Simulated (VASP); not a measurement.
# Co (Pm-3n) in VASP: further runs

Co is run at these levels: PBE; tasks: single point.

Everything below comes from runs of VASP 6.6.1. Logs are shortened: lines on timing, memory, paths and dates and some standing lists are left out, and cuts for length are marked.

**1. The cell of the first run**

It takes space group Pm-3n (No. 223, cubic). The conventional cell has a = 4.397 Å, b = 4.397 Å, c = 4.397 Å, α = 90.00°, β = 90.00°, γ = 90.00°. Within 3.2 Å of Co (site symmetry m-3) lie 12 Co at 2.46 Å. Within 2.9 Å of Co (site symmetry -4m2) lie 14 Co at 2.20 to 2.69 Å.

**2. Single point, PBE**

INCAR reads:

```
PREC = Accurate ; ENCUT = 520
EDIFF = 1E-6 ; ISMEAR = -1
SIGMA = 0.1 ; LREAL = False
LASPH = True ; NELM = 60
ALGO = Normal ; ISIF = 2
LWAVE = False ; LCHARG = True
GGA = PE ; LELF = True
LVHAR = True ; NBANDS = 46
```

KPOINTS reads:

```
regular mesh
0
Gamma
  6 6 6
```

POSCAR reads:

```
Co
1.0
    4.3974208911      0.0000000000      0.0000000000
    0.0000000000      4.3974208911      0.0000000000
    0.0000000000      0.0000000000      4.3974208911
Co
8
Direct
    0.0000000000      0.0000000000      0.0000000000
    0.5000000000      0.5000000000      0.5000000000
    0.2500000000      1.0000000000      0.5000000000
    0.7500000000      0.0000000000      0.5000000000
    0.5000000000      0.2500000000      0.0000000000
    0.5000000000      0.7500000000      1.0000000000
    1.0000000000      0.5000000000      0.2500000000
    1.0000000000      0.5000000000      0.7500000000
```

Potentials or basis: VASP PAW PBE potentials, release 64 (Co).

Launch:

```sh
> cat potpaw_PBE.64/Co/POTCAR > POTCAR
> mpirun -np 1 vasp_std > vasp.out
```

OUTCAR:

```text
PREC = Accurate
   ENCUT = 520
   EDIFF = 1E-6
   ISMEAR = -1
   LREAL = False
   LASPH = True
   NELM = 60
   ISIF = 2
   GGA = PE

 ion  position               nearest neighbor table
   1  0.000  0.000  0.000-   3 2.46   4 2.46   5 2.46   6 2.46   7 2.46   8 2.46   3 2.46   4 2.46
                             7 2.46   8 2.46   5 2.46   6 2.46
   2  0.500  0.500  0.500-   3 2.46   4 2.46   5 2.46   6 2.46   7 2.46   8 2.46   5 2.46   6 2.46
                             3 2.46   4 2.46   7 2.46   8 2.46
   3  0.250  0.000  0.500-   4 2.20   4 2.20   1 2.46   1 2.46   2 2.46   2 2.46   8 2.69   7 2.69
                             8 2.69   7 2.69   6 2.69   5 2.69   5 2.69   6 2.69
   4  0.750  0.000  0.500-   3 2.20   3 2.20   1 2.46   1 2.46   2 2.46   2 2.46   8 2.69   7 2.69
                             8 2.69   7 2.69   6 2.69   5 2.69   5 2.69   6 2.69
   5  0.500  0.250  0.000-   6 2.20   6 2.20   1 2.46   2 2.46   2 2.46   1 2.46   8 2.69   7 2.69
                             7 2.69   8 2.69   3 2.69   4 2.69   3 2.69   4 2.69
   6  0.500  0.750  0.000-   5 2.20   5 2.20   1 2.46   2 2.46   2 2.46   1 2.46   8 2.69   7 2.69
                             7 2.69   8 2.69   3 2.69   4 2.69   3 2.69   4 2.69
   7  0.000  0.500  0.250-   8 2.20   8 2.20   1 2.46   2 2.46   1 2.46   2 2.46   3 2.69   4 2.69
                             5 2.69   3 2.69   4 2.69   6 2.69   5 2.69   6 2.69
   8  0.000  0.500  0.750-   7 2.20   7 2.20   1 2.46   2 2.46   1 2.46   2 2.46   3 2.69   4 2.69
                             5 2.69   3 2.69   4 2.69   6 2.69   5 2.69   6 2.69

  LATTYP: Found a simple cubic cell.
 ALAT       =     4.3974208911

  Lattice vectors:

 A1 = (   4.3974208911,   0.0000000000,   0.0000000000)
 A2 = (   0.0000000000,   4.3974208911,   0.0000000000)
 A3 = (   0.0000000000,   0.0000000000,   4.3974208911)

Analysis of symmetry for initial positions (statically):
=====================================================================
 Subroutine PRICEL returns:
 Original cell was already a primitive cell.

 Routine SETGRP: Setting up the symmetry group for a
 simple cubic supercell.

 Subroutine GETGRP returns: Found 48 space group operations
 (whereof 24 operations were pure point group operations)
 out of a pool of 48 trial point group operations.

The static configuration has the point symmetry T_h .
 The point group associated with its full space group is O_h .

Analysis of symmetry for dynamics (positions and initial velocities):
=====================================================================
 Subroutine PRICEL returns:
 Original cell was already a primitive cell.

[... 122 lines left out ...]
   ISYM   =      2    0-nonsym 1-usesym 2-fastsym
   POTIM  = 0.5000    time-step for ionic-motion
   TEBEG  =    0.0;   TEEND  =   0.0 temperature during run
   PSTRESS=    0.0 pullay stress
   NELECT =      72.0000    total number of electrons
   NUPDOWN=      -1.0000    fix difference up-down
   EMIN   =  10.00;   EMAX   =-10.00  energy-range for DOS
   EFERMI =   0.00;   METHOD = LEGACY
   ISMEAR =    -1;   SIGMA  =   0.10  broadening in eV -4-tet -1-fermi 0-gaus
   EFERMI_NEDOS =   21; number of points for ismear=-14 and -15
   IALGO  =     38    algorithm
   IMIX   =      4    mixing-type and parameters
     AMIX     =   0.40;   BMIX     =  1.00
     AMIX_MAG =   1.60;   BMIX_MAG =  1.00
  volume/ion in A,a.u.               =      10.63        71.73
  Fermi-wavevector in a.u.,A,eV,Ry     =   1.548772  2.926756 32.636244  2.398696
  Thomas-Fermi vector in A             =   2.653675
   LORBIT       =      0    0 simple, 1 ext, 2 COOP (PROOUT), +10 PAW based schemes
   GGA     = PE    functional components
   LHFCALC =     F    Hartree Fock is set to
   AEXX    =    0.0000 exact exchange contribution
   IVDW    =     0    specifies the selected vdW correction
   LEPSILON=     F    determine dielectric tensor
   LRPA    =     F    only Hartree local field effects (RPA)
 non-spin polarized calculation
  energy-cutoff  :      520.00
  volume of cell :       85.03
 maximum number of plane-waves:      2320
 NGX is ok and might be reduce to    36
   NGX = 17   NGY = 17   NGZ = 17

 number of electron      72.0000070 magnetization

 Free energy of the ion-electron system (eV)
  ---------------------------------------------------
  ext. energy  EPLUGINS =         0.00000000
  ---------------------------------------------------
  free energy    TOTEN  =       -53.55821882 eV

  energy without entropy =      -52.74101050  energy(sigma->0) =      -53.14961466

 E-fermi :  10.4696     XC(G=0): -13.5267

 val. band max:       10.4683860770   @ k =   0.3333   0.3333   0.3333
 cond. band min:      10.4729568737   @ k =   0.1667   0.1667   0.1667
 fundamental gap:      0.0045707967
 Fermi energy:        10.4695502773

 k-point     1 :       0.0000    0.0000    0.0000
  band No.  band energies     occupation
      1       1.5274      2.00000
      2       5.7090      2.00000
      3       5.7090      2.00000
      4       6.4170      2.00000
      5       6.7479      2.00000
      6       6.7479      2.00000
[... 969 lines left out ...]
     45      11.4965      0.00007
     46      11.4965      0.00007

------------------------ aborting loop because EDIFF is reached ----------------------------------------

  FORCE on cell =-STRESS in cart. coord.  units (eV):
  Direction    XX          YY          ZZ          XY          YZ          ZX
  --------------------------------------------------------------------------------------
  -------------------------------------------------------------------------------------
  Total       -0.4646291     -0.4646291     -0.4646291      0.0000000     -0.0000000     -0.0000000
  in kB       -8.7543288     -8.7543288     -8.7543288      0.0000000     -0.0000000     -0.0000000
  external PRESSURE =      -8.7543288 kB  Pullay stress =       0.0000000 kB

 VOLUME and BASIS-vectors are now :
 -----------------------------------------------------------------------------
  energy-cutoff  :      520.00
  volume of cell :       85.03
      direct lattice vectors                 reciprocal lattice vectors
     4.397420891  0.000000000  0.000000000     0.227406024  0.000000000  0.000000000
     0.000000000  4.397420891  0.000000000     0.000000000  0.227406024  0.000000000
     0.000000000  0.000000000  4.397420891     0.000000000  0.000000000  0.227406024

 POSITION                                       TOTAL-FORCE (eV/Angst)
 -----------------------------------------------------------------------------------
      0.00000      0.00000      0.00000        -0.000000      0.000000     -0.000000
      2.19871      2.19871      2.19871        -0.000000      0.000000     -0.000000
      1.09936      0.00000      2.19871         0.000000     -0.000000     -0.000000
      3.29807      0.00000      2.19871        -0.000000     -0.000000      0.000000
      2.19871      1.09936      0.00000        -0.000000     -0.000000      0.000000
      2.19871      3.29807      0.00000         0.000000      0.000000      0.000000
      0.00000      2.19871      1.09936        -0.000000      0.000000     -0.000000
      0.00000      2.19871      3.29807         0.000000      0.000000      0.000000
 -----------------------------------------------------------------------------------
    total drift:                                0.000000      0.000000     -0.000000

  FREE ENERGIE OF THE ION-ELECTRON SYSTEM (eV)
  ---------------------------------------------------
  free  energy   TOTEN  =       -53.5582188193 eV

  energy  without entropy=      -52.7410105048  energy(sigma->0) =      -53.14961466
```

OSZICAR:

```text
N       E                     dE             d eps       ncg     rms          rms(c)
DAV:   1     0.561826943182E+03    0.56183E+03   -0.30917E+04  1848   0.213E+03
DAV:   2    -0.102991631530E+02   -0.57213E+03   -0.55419E+03  1852   0.417E+02
DAV:   3    -0.603667021896E+02   -0.50068E+02   -0.43841E+02  1960   0.160E+02
DAV:   4    -0.628682753915E+02   -0.25016E+01   -0.23093E+01  2220   0.359E+01
DAV:   5    -0.629505466935E+02   -0.82271E-01   -0.81936E-01  2626   0.498E+00    0.290E+01
DAV:   6    -0.554002390212E+02    0.75503E+01   -0.93519E+01  1950   0.961E+01    0.142E+01
DAV:   7    -0.725861974233E+02   -0.17186E+02   -0.37980E+01  2262   0.124E+02    0.595E+01
DAV:   8    -0.535133120779E+02    0.19073E+02   -0.33000E+01  2254   0.626E+01    0.526E+00
DAV:   9    -0.536305355738E+02   -0.11722E+00   -0.24573E+00  1976   0.152E+01    0.277E+00
DAV:  10    -0.535618883712E+02    0.68647E-01   -0.20131E-01  2196   0.453E+00    0.606E-01
DAV:  11    -0.535595180391E+02    0.23703E-02   -0.18060E-02  2148   0.153E+00    0.536E-01
DAV:  12    -0.535582775639E+02    0.12405E-02   -0.35551E-03  2282   0.978E-01    0.131E-01
DAV:  13    -0.535582430811E+02    0.34483E-04   -0.42873E-04  2138   0.226E-01    0.558E-02
DAV:  14    -0.535582271327E+02    0.15948E-04   -0.40481E-04  2152   0.181E-01    0.277E-02
DAV:  15    -0.535582203105E+02    0.68222E-05   -0.60432E-05  1976   0.828E-02    0.111E-02
DAV:  16    -0.535582186996E+02    0.16109E-05   -0.25823E-06  1302   0.168E-02    0.254E-03
DAV:  17    -0.535582188193E+02   -0.11966E-06   -0.41613E-07   992   0.509E-03
   1 F= -.53558219E+02 E0= -.53149615E+02  d E =-.817208E+00
```

stdout:

```text
POSCAR found type information on POSCAR Co
 POSCAR found :  1 types and       8 ions
 scaLAPACK will be used
 LDA part: xc-table for (Slater+PW92), standard interpolation
 POSCAR, INCAR and KPOINTS ok, starting setup
 FFT: planning ... GRIDC
 FFT: planning ... GRID_SOFT
 FFT: planning ... GRID
 WAVECAR not read
 entering main loop
```

It took 5 min on 1 thread of AMD EPYC 7R13, shared host; peak memory 0.19 GiB.

What came out:

```
Free energy            : -53.5582 eV
Pressure               : -0.9 GPa
Band gap on the k mesh : zero (band 36 reaches 10.64 eV, above the bottom of band 37 at 10.42 eV)
```

Caveat: the run has no spin polarisation.

**3. Single point, PBE**

INCAR reads:

```
SYSTEM = Co
ALGO = Normal ; EDIFF = 1E-6
ENCUT = 520 ; GGA = PE
ISIF = 2 ; ISMEAR = -1
LASPH = .True. ; LCHARG = .False.
LREAL = .False. ; LWAVE = .False.
NBANDS = 46 ; NELM = 100
PREC = Accurate ; SIGMA = 0.1
```

KPOINTS reads:

```
k-points
0
Gamma
  8 8 8
  0 0 0
```

POSCAR is that of step 2.

Potentials or basis: VASP PAW PBE potentials, release 64 (Co).

Launch:

```sh
> cat potpaw_PBE.64/Co/POTCAR > POTCAR
> mpirun -np 1 vasp_std > vasp.out
```

It took 8.5 min on 1 thread of AMD EPYC 7R13, shared host; peak memory 0.22 GiB.

Results (log left out):

```yaml
Free_energy: -53.5484 eV
Pressure: -0.8 GPa
Band_gap_on_the_k_mesh: zero (band 36 reaches 10.64 eV, above the bottom of band 37 at 10.39 eV)
```

Levels at points of the mesh, in eV from the Fermi level:
```
           k point  band 34  band 35  band 36  band 37  band 38  band 39
(0.00, 0.00, 0.00)    -0.12    -0.12     0.12     0.12     0.12     0.36
(0.50, 0.00, 0.00)    -0.12    -0.12    -0.12    -0.05    -0.05     0.35
(0.50, 0.50, 0.00)    -0.27    -0.09    -0.09     0.00     0.18     0.18
(0.50, 0.50, 0.50)    -0.01    -0.01    -0.01     0.03     0.03     0.03
```

Caveat: the run has no spin polarisation. Spin polarisation is off, so any magnetic state and its effect on volume and gap are missing.
